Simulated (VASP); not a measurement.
Here is a VASP 6.6.1 calculation.

INCAR

```
SYSTEM = Si19C18
ALGO = Normal ; EDIFF = 1E-7
EDIFFG = -0.025 ; ENCUT = 520
GGA = PE ; IBRION = 2
ISIF = 2 ; ISMEAR = 0
LASPH = .TRUE. ; LCHARG = .FALSE.
LREAL = Auto ; LUSENCCL = .FALSE.
LWAVE = .FALSE. ; NELECT = 146.0
NELM = 80 ; NSW = 65
PREC = Accurate ; SIGMA = 0.01
```

Contents of KPOINTS:

```
Automatic mesh
0
Gamma
  2 2 2
  0.5 0.5 0.5
```

POSCAR

```
Si19C18
1.0
    4.6379047771      2.6776955715     -5.0742922873
    0.0000000000     -5.3553911431     -5.0742922873
   -4.6379047771      2.6776955715     -5.0742922873
Si C
19 18
Direct
    0.9457220988      0.2799954387      0.2812138753
    0.9484762203      0.9461550409      0.5844453726
    0.2822489216      0.2799375894      0.9447302444
    0.6091831305      0.2818379904      0.6081992010
    0.2822313318      0.9434344878      0.2812336219
    0.9484473373      0.5831397865      0.9474339933
    0.2841011951      0.6069334402      0.6081565171
    0.5854338768      0.9462052333      0.9474109247
    0.6092178445      0.6069646049      0.2830462410
    0.8956886104      0.2229851613      0.8947163865
    0.8979731456      0.8919260418      0.2281894816
    0.2257586311      0.2234499837      0.5563078371
    0.5572919802      0.2234878120      0.2247634741
    0.2264009381      0.8949940890      0.8944112208
    0.8919684331      0.5545118908      0.5557956004
    0.2257670559      0.5550149109      0.2247588076
    0.5567944870      0.8896796155      0.5558113368
    0.5568118659      0.5545195754      0.8909273590
    0.9069498126      0.9046837188      0.9045162501
    0.8214979728      0.1568679664      0.1576067455
    0.8189471538      0.8166498917      0.4852126912
    0.1620373360      0.1564693668      0.8213485671
    0.4875829988      0.1525710476      0.4865576757
    0.1622904495      0.8170441717      0.1602589096
    0.8189451254      0.4838709088      0.8179468036
    0.1548503917      0.4852529326      0.4865575199
    0.4861624118      0.8166641396      0.8179541420
    0.4875688487      0.4853031462      0.1538303865
    0.1022227131      0.4264994985      0.1011997684
    0.1021953306      0.0999375803      0.4277723787
    0.4335260767      0.4312762382      0.7653592754
    0.7663633443      0.4312969225      0.4325321638
    0.4287737730      0.0999324878      0.1012161154
    0.0992832201      0.7590756395      0.7616012959
    0.4335773801      0.7640972144      0.4325209151
    0.7619992872      0.0950785551      0.7634574962
    0.7663133171      0.7589921727      0.0958439153
```

Potentials or basis: VASP PAW PBE potentials, release 64 (Si, C).

The run is started by

```console
$ cat potpaw_PBE.64/Si/POTCAR potpaw_PBE.64/C/POTCAR > POTCAR
$ mpirun -np 1 vasp_std > vasp.out
```

(1) Predict the energy gained by relaxing.

Answers

(1) 4.2 meV/atom.

Caveat: the cell carries a net charge on a neutralising background, which shifts energy and pressure; the cell differs from its parent crystal (with an interstitial atom).

Cost: the PBE relaxation behind this (37 atoms in its input) took 5 min on one NVIDIA H100 GPU, with one MPI rank of Intel Xeon Platinum 8481C (Sapphire Rapids). The host and GPU were shared, so the time is rough.
